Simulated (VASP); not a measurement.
# SiNi2 (Pnma) in VASP: notebook, part 2 of 2

VASP 6.6.1. The steps go on from the part before.

## 4. Single point, PBE, collinear spin, ferromagnetic start

This run uses another cell than the first one, of 11.09 Å³/atom.

Contents of INCAR:

```
PREC = Accurate
ENCUT = 520
EDIFF = 1E-6
ISMEAR = -1
SIGMA = 0.05
LREAL = False
LASPH = True
NELM = 150
ALGO = Normal
ISIF = 2
LWAVE = False
LCHARG = False
ISPIN = 2
MAGMOM = 1 1 1 1 1 1 1 1 0 0 0 0
LORBIT = 11
LMAXMIX = 4
GGA = PE
NBANDS = 64
```

Contents of KPOINTS:

```
Automatic mesh
0
Gamma
  5 5 3
```

Contents of POSCAR:

```
SiNi2
1.0
    5.0898000000      0.0000000000      0.0000000000
    0.0000000000      3.7200000000      0.0000000000
    0.0000000000      0.0000000000      7.0300000000
Ni Si
8 4
Direct
    0.3323273406      0.7500000000      0.9396186052
    0.6676726594      0.2500000000      0.0603813948
    0.1676726594      0.2500000000      0.4396186052
    0.8323273406      0.7500000000      0.5603813948
    0.4608821968      0.7500000000      0.2973607902
    0.5391178032      0.2500000000      0.7026392098
    0.0391178032      0.2500000000      0.7973607902
    0.9608821968      0.7500000000      0.2026392098
    0.7827771473      0.7500000000      0.8849559594
    0.2172228527      0.2500000000      0.1150440406
    0.7172228527      0.2500000000      0.3849559594
    0.2827771473      0.7500000000      0.6150440406
```

Potentials or basis: VASP PAW PBE potentials, release 64 (Ni, Si).

Command:

```console
cat potpaw_PBE.64/Ni/POTCAR potpaw_PBE.64/Si/POTCAR > POTCAR
mpirun -np 1 vasp_std > vasp.out
```

OUTCAR:

```text
PREC = Accurate
   ENCUT = 520
   EDIFF = 1E-6
   ISMEAR = -1
   LREAL = False
   LASPH = True
   NELM = 150
   ISIF = 2
   ISPIN = 2
   LORBIT = 11
   GGA = PE

 ion  position               nearest neighbor table
   1  0.332  0.750  0.940-  12 2.30  10 2.31  10 2.31   9 2.32   7 2.59   7 2.59   5 2.60   8 2.64
                             2 2.66   2 2.66   6 2.71   6 2.71   9 2.82
   2  0.668  0.250  0.060-  11 2.30   9 2.31   9 2.31  10 2.32   8 2.59   8 2.59   6 2.60   7 2.64
                             1 2.66   1 2.66   5 2.71   5 2.71  10 2.82
   3  0.168  0.250  0.440-  10 2.30  12 2.31  12 2.31  11 2.32   5 2.59   5 2.59   7 2.60   6 2.64
                             4 2.66   4 2.66   8 2.71   8 2.71  11 2.82
   4  0.832  0.750  0.560-   9 2.30  11 2.31  11 2.31  12 2.32   6 2.59   6 2.59   8 2.60   5 2.64
                             3 2.66   3 2.66   7 2.71   7 2.71  12 2.82
   5  0.461  0.750  0.297-  11 2.35  11 2.35  12 2.41  10 2.58  10 2.58   3 2.59   3 2.59   1 2.60
                             8 2.63   8 2.63   4 2.64   2 2.71   2 2.71
   6  0.539  0.250  0.703-  12 2.35  12 2.35  11 2.41   9 2.58   9 2.58   4 2.59   4 2.59   2 2.60
                             7 2.63   7 2.63   3 2.64   1 2.71   1 2.71
   7  0.039  0.250  0.797-   9 2.35   9 2.35  10 2.41  12 2.58  12 2.58   1 2.59   1 2.59   3 2.60
                             6 2.63   6 2.63   2 2.64   4 2.71   4 2.71
   8  0.961  0.750  0.203-  10 2.35  10 2.35   9 2.41  11 2.58  11 2.58   2 2.59   2 2.59   4 2.60
                             5 2.63   5 2.63   1 2.64   3 2.71   3 2.71
   9  0.783  0.750  0.885-   4 2.30   2 2.31   2 2.31   1 2.32   7 2.35   7 2.35   8 2.41   6 2.58
                             6 2.58   1 2.82
  10  0.217  0.250  0.115-   3 2.30   1 2.31   1 2.31   2 2.32   8 2.35   8 2.35   7 2.41   5 2.58
                             5 2.58   2 2.82
  11  0.717  0.250  0.385-   2 2.30   4 2.31   4 2.31   3 2.32   5 2.35   5 2.35   6 2.41   8 2.58
                             8 2.58   3 2.82
  12  0.283  0.750  0.615-   1 2.30   3 2.31   3 2.31   4 2.32   6 2.35   6 2.35   5 2.41   7 2.58
                             7 2.58   4 2.82

  LATTYP: Found a simple orthorhombic cell.
 ALAT       =     3.7200000000
 B/A-ratio  =     1.3682258065
 C/A-ratio  =     1.8897849462

  Lattice vectors:

 A1 = (   0.0000000000,  -3.7200000000,   0.0000000000)
 A2 = (   5.0898000000,   0.0000000000,   0.0000000000)
 A3 = (   0.0000000000,   0.0000000000,   7.0300000000)

Analysis of symmetry for initial positions (statically):
=====================================================================
 Subroutine PRICEL returns:
 Original cell was already a primitive cell.

 Routine SETGRP: Setting up the symmetry group for a
 simple orthorhombic supercell.

 Subroutine GETGRP returns: Found  8 space group operations
 (whereof  2 operations were pure point group operations)
 out of a pool of  8 trial point group operations.

The static configuration has the point symmetry S_2 .
 The point group associated with its full space group is D_2h.

Analysis of symmetry for dynamics (positions and initial velocities):
=====================================================================
 Subroutine PRICEL returns:
 Original cell was already a primitive cell.

 Routine SETGRP: Setting up the symmetry group for a
 simple orthorhombic supercell.

 Subroutine GETGRP returns: Found  8 space group operations
 (whereof  2 operations were pure point group operations)
 out of a pool of  8 trial point group operations.

The dynamic configuration has the point symmetry S_2 .
 The point group associated with its full space group is D_2h.

Analysis of structural, dynamic, and magnetic symmetry:
=====================================================================
 Subroutine PRICEL returns:
 Original cell was already a primitive cell.

[... 158 lines left out ...]

 number of electron      95.9999944 magnetization      -0.0235500

 number of electron      95.9999944 magnetization       0.0015978

 Free energy of the ion-electron system (eV)
  ---------------------------------------------------
  ext. energy  EPLUGINS =         0.00000000
  ---------------------------------------------------
  free energy    TOTEN  =       -72.06575843 eV

  energy without entropy =      -72.00510243  energy(sigma->0) =      -72.03543043

 E-fermi :  10.8936     XC(G=0): -12.8404

 val. band max:       10.8873090901   @ k =   0.2000   0.0000   0.3333
 cond. band min:      10.8961422560   @ k =   0.2000   0.0000   0.3333
 fundamental gap:      0.0088331659
 Fermi energy:        10.8936065846

 spin component 1

 k-point     1 :       0.0000    0.0000    0.0000
  band No.  band energies     occupation
      1      -1.6084      1.00000
      2       0.9900      1.00000
      3       1.0103      1.00000
      4       2.6454      1.00000
      5       4.2881      1.00000
      6       4.7870      1.00000
[... 1123 lines left out ...]
     59      16.0074      0.00000
     60      16.2934      0.00000
 Fermi energy:        10.8936065846

 spin component 2

 k-point     1 :       0.0000    0.0000    0.0000
  band No.  band energies     occupation
      1      -1.6082      1.00000
      2       0.9902      1.00000
      3       1.0105      1.00000
      4       2.6455      1.00000
      5       4.2883      1.00000
      6       4.7872      1.00000
[... 1123 lines left out ...]
     59      16.0075      0.00000
     60      16.2935      0.00000
 [bands above 60 left out]

------------------------ aborting loop because EDIFF is reached ----------------------------------------

  FORCE on cell =-STRESS in cart. coord.  units (eV):
  Direction    XX          YY          ZZ          XY          YZ          ZX
  --------------------------------------------------------------------------------------
  -------------------------------------------------------------------------------------
  Total       -1.2011099      0.2975280      0.7872752      0.0000000      0.0000000      0.0000000
  in kB      -14.4575383      3.5812900      9.4762858      0.0000000      0.0000000      0.0000000
  external PRESSURE =      -0.4666542 kB  Pullay stress =       0.0000000 kB

 VOLUME and BASIS-vectors are now :
 -----------------------------------------------------------------------------
  energy-cutoff  :      520.00
  volume of cell :      133.11
      direct lattice vectors                 reciprocal lattice vectors
     5.089800000  0.000000000  0.000000000     0.196471374  0.000000000  0.000000000
     0.000000000  3.720000000  0.000000000     0.000000000  0.268817204  0.000000000
     0.000000000  0.000000000  7.030000000     0.000000000  0.000000000  0.142247511

 POSITION                                       TOTAL-FORCE (eV/Angst)
 -----------------------------------------------------------------------------------
      1.69148      2.79000      6.60552        -0.003112     -0.000000     -0.001583
      3.39832      0.93000      0.42448         0.003112      0.000000      0.001583
      0.85342      0.93000      3.09052         0.003112      0.000000     -0.001583
      4.23638      2.79000      3.93948        -0.003112     -0.000000      0.001583
      2.34580      2.79000      2.09045        -0.005241      0.000000     -0.007980
      2.74400      0.93000      4.93955         0.005241      0.000000      0.007980
      0.19910      0.93000      5.60545         0.005241      0.000000     -0.007980
      4.89070      2.79000      1.42455        -0.005241      0.000000      0.007980
      3.98418      2.79000      6.22124        -0.005917      0.000000      0.005687
      1.10562      0.93000      0.80876         0.005917     -0.000000     -0.005687
      3.65052      0.93000      2.70624         0.005917      0.000000      0.005687
      1.43928      2.79000      4.32376        -0.005917     -0.000000     -0.005687
 -----------------------------------------------------------------------------------
    total drift:                               -0.000000      0.000000      0.000000

  FREE ENERGIE OF THE ION-ELECTRON SYSTEM (eV)
  ---------------------------------------------------
  free  energy   TOTEN  =       -72.0657584288 eV

  energy  without entropy=      -72.0051024321  energy(sigma->0) =      -72.03543043

 total charge

# of ion       s       p       d       tot
------------------------------------------
    1        0.477   0.588   8.474   9.539
    2        0.477   0.588   8.474   9.539
    3        0.477   0.588   8.474   9.539
    4        0.477   0.588   8.474   9.539
    5        0.435   0.531   8.452   9.418
    6        0.435   0.531   8.452   9.418
    7        0.435   0.531   8.452   9.418
    8        0.435   0.531   8.452   9.418
    9        0.732   0.887   0.000   1.618
   10        0.732   0.887   0.000   1.618
   11        0.732   0.887   0.000   1.618
   12        0.732   0.887   0.000   1.618
--------------------------------------------------
tot          6.574   8.025  67.703  82.302

 magnetization (x)

# of ion       s       p       d       tot
------------------------------------------
    1        0.000   0.000   0.000   0.000
    2        0.000   0.000   0.000   0.000
    3        0.000   0.000   0.000   0.000
    4        0.000   0.000   0.000   0.000
    5        0.000   0.000   0.000   0.000
    6        0.000   0.000   0.000   0.000
    7        0.000   0.000   0.000   0.000
    8        0.000   0.000   0.000   0.000
    9       -0.000   0.000   0.000   0.000
   10       -0.000   0.000   0.000   0.000
   11       -0.000   0.000   0.000   0.000
   12       -0.000   0.000   0.000   0.000
--------------------------------------------------
tot          0.000   0.000   0.000   0.000
```

Wall time 7.2 min (1 thread of Intel Xeon (Emerald Rapids), shared host); peak memory 0.41 GiB.

What came out:

| Item | Value |
| --- | --- |
| Free energy | -72.0658 eV |
| Pressure | 0.0 GPa |
| Largest force | 0.010 eV/Å |
| Band gap on the k mesh | zero (filled and empty bands overlap) |
| Net moment | 0.00 μB per cell |
| Valence electrons inside the program's atomic spheres | Ni 9.54, 9.42 (each value once); Si 1.62 |

Forces in eV/Å, atoms in the order of the input:
```
Ni  -0.003  0.000 -0.002
Ni   0.003  0.000  0.002
Ni   0.003  0.000 -0.002
Ni  -0.003  0.000  0.002
Ni  -0.005  0.000 -0.008
Ni   0.005  0.000  0.008
Ni   0.005  0.000 -0.008
Ni  -0.005  0.000  0.008
Si  -0.006  0.000  0.006
Si   0.006  0.000 -0.006
Si   0.006  0.000  0.006
Si  -0.006  0.000 -0.006
```

Stress tensor (GPa, compression positive):
```
-1.45  0.00  0.00
 0.00  0.36  0.00
 0.00  0.00  0.95
```

Caveat: the moments typed at the start vanished in this run.

## 5. The runs side by side

| level | cell | gap on the mesh (eV) | pressure (GPa) | moment (μB) | largest force (eV/Å) |
| --- | --- | --- | --- | --- | --- |
| BLYP | a = 4.990, b = 3.720, c = 7.030 Å, 12 atoms, atomic positions A | none | 13.3 | 0.00 | 0.35 |
| PBEsol | a = 4.990, b = 3.720, c = 7.030 Å, 12 atoms, atomic positions A | none | -4.1 | 0.00 | 0.34 |
| PBE | a = 5.090, b = 3.720, c = 7.030 Å, 12 atoms, atomic positions B | none | 0.0 | 0.00 | 0.01 |

Alike in all rows: task single point; potentials or basis VASP PAW PBE potentials, release 64 (Ni, Si); spin collinear, ferromagnetic start; k mesh 5 × 5 × 3; cutoff (eV) 520; smearing fermi-dirac 0.05 eV.

Caveats: the moments typed at the start vanished in this run; the PAW data sets were made with another functional, which shifts forces and pressure a little (at least some runs); the cell stands under pressure (at least some runs); the cell stands under tension (at least some runs).

Absolute energies hang on the potentials; compare differences alone.

The gap in the log of VASP goes by the Fermi energy; the results here count the filled bands.